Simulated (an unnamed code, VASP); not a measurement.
Given: the input of a run of VASP 6.6.1 on CsPbCl3.

INCAR

```
PREC     = Accurate       # precision mode
ENCUT    = 600            # plane-wave cutoff, eV
EDIFF    = 1E-6           # SCF threshold, eV
ISMEAR   = -1             # smearing method
SIGMA    = 0.05           # smearing width, eV
LREAL    = F              # projectors in reciprocal space
LASPH    = T              # aspherical terms in the spheres
NELM     = 80             # most SCF steps
ALGO     = Normal         # electronic algorithm
ISIF     = 3              # what is computed and relaxed
LWAVE    = F              # write WAVECAR
LCHARG   = F              # write CHGCAR
GGA      = PS             # functional
IBRION   = 2              # ionic algorithm
NSW      = 60             # ionic steps
EDIFFG   = -0.01          # ionic threshold
```

The input KPOINTS:

```
Automatic mesh
0
Gamma
  5 5 5
```

The input POSCAR:

```
CsPbCl3
1.0
    5.6050000000      0.0000000000      0.0000000000
    0.0000000000      5.6050000000      0.0000000000
    0.0000000000      0.0000000000      5.6050000000
Pb Cs Cl
1 1 3
Direct
    0.5000000000      0.5000000000      0.5000000000
    0.0000000000      0.0000000000      0.0000000000
    0.5000000000      0.0000000000      0.5000000000
    0.0000000000      0.5000000000      0.5000000000
    0.5000000000      0.5000000000      0.0000000000
```

Potentials or basis: VASP PAW PBE potentials, release 64 (Pb_d, Cs_sv, Cl).

Run with:

```bash
$ cat potpaw_PBE.64/Pb_d/POTCAR potpaw_PBE.64/Cs_sv/POTCAR potpaw_PBE.64/Cl/POTCAR > POTCAR
$ mpirun -np 1 vasp_std > vasp.out
```

Question: Set up the same calculation for the unnamed code. Potentials there: unnamed-code PAW.

Answer: As run (the cutoff follows the program's own potentials):

input.yaml

```yaml
crystal:
  lattice:
    - [5.605, 0.0, 0.0]
    - [0.0, 5.605, 0.0]
    - [0.0, 0.0, 5.605]
  atoms:
    - { symbol: Pb, position: [0.5, 0.5, 0.5] }
    - { symbol: Cs, position: [0.0, 0.0, 0.0] }
    - { symbol: Cl, position: [0.5, 0.0, 0.5] }
    - { symbol: Cl, position: [0.0, 0.5, 0.5] }
    - { symbol: Cl, position: [0.5, 0.5, 0.0] }
hamiltonian:
  xc: pbesol
  pseudopotentials: { kind: paw }
kpoints:
  mp_grid: { grid: [5, 5, 5] }
scf:
  occupations: { method: fermi_dirac, width: 0.05 }
output:
  forces: true
  stress: true
  eigenvalues: true
relax:
  f_tol: 0.01
  max_steps: 40
  cell: { stress_tol: 0.05 }
```

Potentials or basis: unnamed-code PAW.

Launch:

```bash
$ dft run input.yaml --threads 2 --pin off --max-ram 5632MiB --backend cpu --events-out ev --progress --plain --runs-dir out
```

Both were run:

|  | VASP | unnamed code | unnamed code less VASP |
| --- | --- | --- | --- |
| gap on the k mesh at the Fermi level, each at its own relaxed structure (eV) | 2.87 | 2.87 | -0.004 |
| relaxed volume (Å³/atom) | 35.37 | 35.41 | +0.041 |
| relaxed length of the cell vector where the two differ most in proportion (Å) | 5.613 | 5.615 | +0.0022 |

VASP's potentials were made for PBE, not for PBEsol.

Neither program's run includes spin-orbit coupling. Noted on the unnamed code's run: odd divisions of the mesh miss points on the zone boundary, where band edges often lie, so the gap on the mesh can be too wide; the plane-wave basis is chosen anew once the cell has moved, so the energies of steps on either side of that aren't comparable.

Run times:

|  | VASP | unnamed code |
| --- | --- | --- |
| wall time | not given | 2.7 s |
| run on | 1 core | 2 threads |
| processor | AMD EPYC 7R43 (Zen 3) | AMD EPYC 9R45 (Zen 5) |
| launch command | `mpirun -np 1 vasp_std > vasp.out` | `dft run input.yaml --threads 2 --pin off --max-ram 5632MiB --backend cpu --events-out ev --progress --plain --runs-dir out` |

Each run was timed once on a host shared with other jobs, which can slow it. The unnamed code's time covers its whole relaxation, of 4 steps. The unnamed code was a development build. These times show the scale of the cost.
